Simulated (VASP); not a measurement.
# Al24H2O37 in VASP: further runs, part 2 of 2

VASP 6.6.1. The steps go on from the part before.

## Step 3: Single point, PBEsol

Contents of INCAR:

```
PREC = Accurate
ENCUT = 520
EDIFF = 1E-6
ISMEAR = 0
SIGMA = 0.03
LREAL = Auto
LASPH = True
NELM = 120
ALGO = Normal
ISIF = 2
LWAVE = False
LCHARG = False
GGA = PS
NBANDS = 185
GGA_COMPAT = False
NELMDL = -8
```

Contents of KPOINTS:

```
regular mesh
0
Gamma
  1 1 1
```

Contents of POSCAR:

```
Al24H2O37
1.0
    9.5180000000      0.0000000000      0.0000000000
   -4.7590000000      8.2428300000      0.0000000000
    0.0000000000      0.0000000000     21.5063460000
Al O H
24 37 2
Direct
    0.0000000000      0.0000000000      0.2169200000
    0.3350294500      0.1686448600      0.3046078500
   -0.0002307000     -0.0002442800      0.3590500500
    0.3333330000      0.1666670000      0.1162450000
    0.1666670000      0.3333330000      0.1941760000
    0.1691957600      0.3343490900      0.3168068800
    0.0000000000      0.5000000000      0.2169200000
    0.3347541100      0.6652833600      0.3045183800
    0.0000318100      0.4993669600      0.3581000800
    0.3333330000      0.6666670000      0.1162450000
    0.1666670000      0.8333330000      0.1941760000
    0.1666564500      0.8331687600      0.3176956800
    0.5000000000      0.0000000000      0.2169200000
    0.8331215100      0.1666643800      0.3057857200
    0.5005904000      0.0002060600      0.3591246500
    0.8333330000      0.1666670000      0.1162450000
    0.6666670000      0.3333330000      0.1941760000
    0.6650839500      0.3344579500      0.3174078300
    0.5000000000      0.5000000000      0.2169200000
    0.8306870800      0.6656618100      0.3052827900
    0.5000349600      0.4999716800      0.3766739400
    0.8333330000      0.6666670000      0.1162450000
    0.6666670000      0.8333330000      0.1941760000
    0.6663041000      0.8314460700      0.3167670700
    0.1531200000      0.0000000000      0.1552100000
    0.0000000000      0.1531200000      0.1552100000
    0.3468800000      0.3468800000      0.1552100000
    0.4946970600      0.1754503800      0.3589934600
    0.3277531600      0.3214191300      0.3571455900
    0.1809828100      0.0057665500      0.3586787700
    0.0106604300      0.3361577200      0.2592681400
    0.1645901200      0.1758686700      0.2581393200
    0.3209058600      0.4878231700      0.2568563300
    0.1531200000      0.5000000000      0.1552100000
    0.0000000000      0.6531200000      0.1552100000
    0.3468800000      0.8468800000      0.1552100000
    0.4952605200      0.6730326000      0.3571115900
    0.3252289700      0.8186837900      0.3588994300
    0.1818066100      0.5045204500      0.3603272700
    0.0114232200      0.8353834900      0.2585113000
    0.1644796000      0.6748720500      0.2589261000
    0.3240690400      0.9881793100      0.2585262100
    0.6531200000      0.0000000000      0.1552100000
    0.5000000000      0.1531200000      0.1552100000
    0.8468800000      0.3468800000      0.1552100000
    0.9970227100      0.1767856700      0.3591585700
    0.8234257200      0.3194453100      0.3588679100
    0.6804868200      0.0035162700      0.3588851300
    0.5124150400      0.3334856800      0.2568157500
    0.6646286800      0.1749854600      0.2587224400
    0.8242925000      0.4890365600      0.2586603200
    0.6531200000      0.5000000000      0.1552100000
    0.5000000000      0.6531200000      0.1552100000
    0.8468800000      0.8468800000      0.1552100000
    0.9943392500      0.6747977600      0.3586742400
    0.8240487200      0.8190564800      0.3589722200
    0.6773319600      0.5049906400      0.3587107400
    0.5112576400      0.8354389600      0.2581357900
    0.6667804000      0.6788039000      0.2567901300
    0.8252951000      0.9900208800      0.2587531800
    0.4240100600      0.5009730200      0.4619567700
    0.3912028500      0.5817496900      0.4523002900
    0.3224098800      0.3967465100      0.4608120800
```

Potentials or basis: VASP PAW PBE potentials, release 64 (Al, O, H).

On the command line:

```console
cat potpaw_PBE.64/Al/POTCAR potpaw_PBE.64/O/POTCAR potpaw_PBE.64/H/POTCAR > POTCAR
mpirun -np 1 vasp_gam > vasp.out
```

OUTCAR:

```text
PREC = Accurate
   ENCUT = 520
   EDIFF = 1E-6
   ISMEAR = 0
   LREAL = Auto
   LASPH = True
   NELM = 120
   ISIF = 2
   GGA = PS
   NELMDL = -8

 ion  position               nearest neighbor table
   1  0.000  0.000  0.217-  32 1.85  60 1.85  40 1.85  25 1.97  54 1.97  26 1.97  23 2.79   5 2.79
                            11 2.79   3 3.06   2 3.34  20 3.35  14 3.35
   2  0.335  0.169  0.305-  29 1.87  28 1.89  30 1.91  49 1.93  32 1.94  42 1.94  18 2.73   6 2.75
                            12 2.78  15 2.99   3 3.00  21 3.14  19 3.32  13 3.33   1 3.34
   3  1.000  1.000  0.359-  56 1.70  30 1.70  46 1.70  12 2.89  24 2.90   6 2.90  14 2.98  20 2.99
                             2 3.00   1 3.06
   4  0.333  0.167  0.116-  27 1.85  25 1.85  44 1.85   5 3.22  17 3.22  11 3.22
[... 540 lines left out ...]

 VOLUME and BASIS-vectors are now :
 -----------------------------------------------------------------------------
  energy-cutoff  :      520.00
  volume of cell :     1687.29
      direct lattice vectors                 reciprocal lattice vectors
     9.518000000  0.000000000  0.000000000     0.105064089  0.060658779  0.000000000
    -4.759000000  8.242830000  0.000000000     0.000000000  0.121317557  0.000000000
     0.000000000  0.000000000 21.506346000     0.000000000  0.000000000  0.046497903

 POSITION                                       TOTAL-FORCE (eV/Angst)
 -----------------------------------------------------------------------------------
      0.00000      0.00000      4.66516         0.007883     -0.057283     -2.458462
      2.38623      1.39011      6.55100         0.005125     -0.004257      0.049472
      4.75797      8.24082      7.72185        -0.000489     -0.005885     -0.037530
      2.37950      1.37381      2.50001         0.022134      0.032445      6.708565
      0.00000      2.74761      4.17602         0.058872      0.099807     -0.571866
      0.01924      2.75598      6.81336        -0.003127     -0.000816      0.017798
[... 55 lines left out ...]
      0.95492      4.79526      9.72733        -0.127806      0.192981     -0.057678
      1.18058      3.27031      9.91038        -0.067599     -0.226670     -0.000521
 -----------------------------------------------------------------------------------
    total drift:                               -0.010368      0.001311     -0.034224

  FREE ENERGIE OF THE ION-ELECTRON SYSTEM (eV)
  ---------------------------------------------------
  free  energy   TOTEN  =      -459.8854555537 eV

  energy  without entropy=     -459.8854555537  energy(sigma->0) =     -459.88545555
```

Run time: 19 min. Hardware: 1 thread of Oxide Virtual Turin-like, shared host; peak memory 1.4 GiB.

Results:

- Free energy: -459.8855 eV
- Largest force: 6.715 eV/Å

Forces on the atoms (eV/Å):
```
Al   0.008 -0.057 -2.458
Al   0.005 -0.004  0.049
Al   0.000 -0.006 -0.038
Al   0.022  0.032  6.709
Al   0.059  0.100 -0.572
Al  -0.003 -0.001  0.018
Al  -0.030  0.005 -2.474
Al  -0.004  0.004  0.050
Al  -0.004  0.005 -0.034
Al   0.025 -0.032  6.710
Al  -0.032  0.022 -0.507
Al  -0.001 -0.001  0.017
Al   0.004  0.052 -2.463
Al  -0.002 -0.003  0.060
Al  -0.004  0.001 -0.037
Al  -0.006 -0.011  6.715
Al  -0.117 -0.043 -0.470
Al   0.000  0.004  0.017
Al   0.021  0.000 -1.906
Al  -0.004 -0.003  0.059
Al  -0.038  0.004  0.124
Al  -0.046  0.006  6.711
Al   0.083 -0.086 -0.552
Al   0.006  0.007  0.021
O    1.868  0.487 -1.160
O   -1.388  1.388 -1.148
O   -0.491 -1.918 -1.264
O   -0.041  0.041 -0.125
O   -0.015 -0.038 -0.072
O    0.064  0.015 -0.125
O    0.055  0.013  0.023
O   -0.036  0.044  0.018
O   -0.034 -0.056  0.007
O    1.780  0.506 -1.211
O   -1.330  1.362 -1.120
O   -0.522 -1.874 -1.146
O   -0.050  0.022 -0.073
O   -0.016 -0.058 -0.125
O    0.069  0.011 -0.109
O    0.057  0.007  0.019
O   -0.032  0.041  0.022
O   -0.023 -0.052  0.017
O    1.881  0.518 -1.173
O   -1.347  1.288 -1.239
O   -0.486 -1.861 -1.128
O   -0.043  0.054 -0.132
O   -0.023 -0.065 -0.130
O    0.067  0.008 -0.131
O    0.062 -0.001  0.008
O   -0.035  0.047  0.021
O   -0.016 -0.052  0.017
O    1.924  0.542 -1.274
O   -1.430  1.378 -1.271
O   -0.447 -1.806 -1.236
O   -0.039  0.047 -0.126
O   -0.024 -0.057 -0.127
O    0.057  0.010 -0.120
O    0.059  0.007  0.019
O   -0.032  0.058  0.008
O   -0.021 -0.051  0.023
O    0.236  0.031 -0.129
H   -0.128  0.193 -0.058
H   -0.068 -0.227 -0.001
```

Caveat: the k points lie up to 0.76 Å⁻¹ apart; there is no dipole correction, which matters where the two faces differ; the PAW data sets were made with another functional, which shifts forces and pressure a little.

## Step 4: Single point, PBEsol

Contents of INCAR:

```
PREC = Accurate ; ENCUT = 520
EDIFF = 1E-6 ; ISMEAR = 0
SIGMA = 0.03 ; LREAL = Auto
LASPH = True ; NELM = 120
ALGO = Normal ; ISIF = 2
LWAVE = False ; LCHARG = False
GGA = PS ; NBANDS = 185
GGA_COMPAT = False ; NELMDL = -8
```

Contents of KPOINTS:

```
Automatic mesh
0
Gamma
  1 1 1
```

Contents of POSCAR:

```
Al24H2O37
1.0
    9.5180000000      0.0000000000      0.0000000000
   -4.7590000000      8.2428300000      0.0000000000
    0.0000000000      0.0000000000     21.5063460000
Al O H
24 37 2
Direct
    0.0000000000      0.0000000000      0.2169200000
    0.3349833200      0.1666013100      0.3034778300
   -0.0015479500     -0.0009417600      0.3582247100
    0.3333330000      0.1666670000      0.1162450000
    0.1666670000      0.3333330000      0.1941760000
    0.1671804400      0.3351774000      0.3161160600
    0.0000000000      0.5000000000      0.2169200000
    0.3345996200      0.6654757300      0.3051874700
   -0.0004894100      0.5002000300      0.3608926800
    0.3333330000      0.6666670000      0.1162450000
    0.1666670000      0.8333330000      0.1941760000
    0.1665980900      0.8331716300      0.3175519400
    0.5000000000      0.0000000000      0.2169200000
    0.8327124400      0.1671276700      0.3055434100
    0.5005736700      0.0004142400      0.3619000500
    0.8333330000      0.1666670000      0.1162450000
    0.6666670000      0.3333330000      0.1941760000
    0.6648584900      0.3346521200      0.3171647800
    0.5000000000      0.5000000000      0.2169200000
    0.8303250800      0.6654667700      0.3047854300
    0.5079457400      0.5086317300      0.3808858800
    0.8333330000      0.6666670000      0.1162450000
    0.6666670000      0.8333330000      0.1941760000
    0.6653219800      0.8314209900      0.3168318700
    0.1531200000      0.0000000000      0.1552100000
    0.0000000000      0.1531200000      0.1552100000
    0.3468800000      0.3468800000      0.1552100000
    0.4939327600      0.1753399200      0.3587215300
    0.3278359500      0.3227751500      0.3582877100
    0.1809446700      0.0070406100      0.3582554400
    0.0103790600      0.3349899500      0.2584866900
    0.1653517600      0.1763159700      0.2584686400
    0.3211297800      0.4870528500      0.2575230900
    0.1531200000      0.5000000000      0.1552100000
    0.0000000000      0.6531200000      0.1552100000
    0.3468800000      0.8468800000      0.1552100000
    0.4952457000      0.6740349200      0.3580845300
    0.3250367700      0.8196694200      0.3588852300
    0.1804054500      0.5043133500      0.3596808800
    0.0110167200      0.8357146600      0.2587013900
    0.1646948700      0.6755998900      0.2586804000
    0.3231664400      0.9879067700      0.2579642600
    0.6531200000      0.0000000000      0.1552100000
    0.5000000000      0.1531200000      0.1552100000
    0.8468800000      0.3468800000      0.1552100000
    0.9974526000      0.1771643900      0.3589487300
    0.8234027800      0.3199819300      0.3587505800
    0.6805919900      0.0044542800      0.3588569800
    0.5109570800      0.3329955600      0.2571048200
    0.6646683300      0.1757548800      0.2584505600
    0.8235480000      0.4888838100      0.2581608700
    0.6531200000      0.5000000000      0.1552100000
    0.5000000000      0.6531200000      0.1552100000
    0.8468800000      0.8468800000      0.1552100000
    0.9943429500      0.6756437500      0.3587578300
    0.8228853600      0.8183390200      0.3590165500
    0.6781079800      0.5056240600      0.3578574600
    0.5112417400      0.8351045700      0.2581791000
    0.6666245200      0.6791401300      0.2566372800
    0.8257627800      0.9903496500      0.2590266500
    0.4155455700      0.4201325300      0.4583329600
    0.3585366800      0.4705617600      0.4766834300
    0.3300740200      0.3278757600      0.4182932700
```

On the command line:

```console
cat potpaw_PBE.64/Al/POTCAR potpaw_PBE.64/O/POTCAR potpaw_PBE.64/H/POTCAR > POTCAR
mpirun -np 1 vasp_gam > vasp.out
```

Run time: 17 min. Hardware: 1 thread of Oxide Virtual Turin-like, shared host; peak memory 1.4 GiB.

The run converged. Its results:

```yaml
Free_energy: -459.7389 eV
Largest_force: 6.718 eV/Å
```

Forces on the atoms (eV/Å):
```
Al  -0.014 -0.016 -2.510
Al  -0.007  0.012  0.053
Al  -0.006  0.000 -0.039
Al   0.028  0.026  6.705
Al   0.019  0.116 -0.659
Al   0.020 -0.006  0.014
Al  -0.030  0.029 -2.386
Al   0.004  0.007  0.052
Al  -0.004  0.003 -0.047
Al   0.018 -0.020  6.718
Al   0.018 -0.013 -0.532
Al   0.004  0.000  0.015
Al   0.032  0.002 -2.375
Al   0.004 -0.003  0.054
Al  -0.005  0.003 -0.049
Al  -0.008  0.006  6.717
Al  -0.074 -0.031 -0.501
Al  -0.003  0.001  0.011
Al  -0.002  0.041 -1.857
Al  -0.003  0.004  0.050
Al  -0.026 -0.070  0.083
Al  -0.042 -0.003  6.709
Al   0.061 -0.120 -0.541
Al   0.004  0.004  0.015
O    1.840  0.498 -1.146
O   -1.355  1.362 -1.135
O   -0.503 -1.914 -1.238
O   -0.041  0.037 -0.116
O    0.009 -0.027 -0.054
O    0.060  0.019 -0.120
O    0.056  0.009  0.024
O   -0.040  0.036  0.008
O   -0.038 -0.050  0.007
O    1.806  0.508 -1.209
O   -1.346  1.380 -1.136
O   -0.504 -1.875 -1.178
O   -0.042  0.032 -0.106
O   -0.019 -0.059 -0.126
O    0.057  0.011 -0.116
O    0.053  0.002  0.020
O   -0.030  0.044  0.024
O   -0.020 -0.054  0.017
O    1.889  0.511 -1.155
O   -1.363  1.302 -1.246
O   -0.479 -1.875 -1.179
O   -0.039  0.046 -0.126
O   -0.022 -0.060 -0.126
O    0.064  0.010 -0.125
O    0.069  0.004  0.003
O   -0.031  0.048  0.020
O   -0.021 -0.053  0.022
O    1.897  0.526 -1.260
O   -1.438  1.357 -1.270
O   -0.447 -1.793 -1.223
O   -0.042  0.044 -0.124
O   -0.023 -0.056 -0.125
O    0.042  0.009 -0.110
O    0.057  0.005  0.018
O   -0.031  0.056  0.009
O   -0.023 -0.053  0.021
O    0.205 -0.049 -0.273
H   -0.198  0.119  0.136
H    0.003 -0.032 -0.005
```

Levels at points of the mesh, in eV from the Fermi level:
```
           k point  band 145  band 146  band 147  band 148  band 149  band 150  band 151  band 152
(0.00, 0.00, 0.00)     -0.53     -0.52     -0.16     -0.16      0.32      0.74      0.75      0.75
```

Caveat: the k points lie up to 0.76 Å⁻¹ apart; there is no dipole correction, which matters where the two faces differ; the PAW data sets were made with another functional, which shifts forces and pressure a little.

## Step 5: Summary

| level | potentials or basis | cell | largest force (eV/Å) |
| --- | --- | --- | --- |
| LDA | VASP PAW LDA potentials, release 64 (Al, O, H) | as given, atomic positions A | 6.98 |
| PBEsol | VASP PAW PBE potentials, release 64 (Al, O, H) | as given, atomic positions B | 6.72 |
| PBEsol | VASP PAW PBE potentials, release 64 (Al, O, H) | as given, atomic positions C | 6.72 |

Alike in all rows: task single point; no spin polarisation; k mesh 1 × 1 × 1; cutoff (eV) 520; smearing gaussian 0.03 eV.

Caveats: all runs use coarse meshes; there is no dipole correction, which matters where the two faces differ; the PAW data sets were made with another functional, which shifts forces and pressure a little (at least some runs).

Total energies depend on the potentials used, so only differences within one code and one set of settings carry meaning.
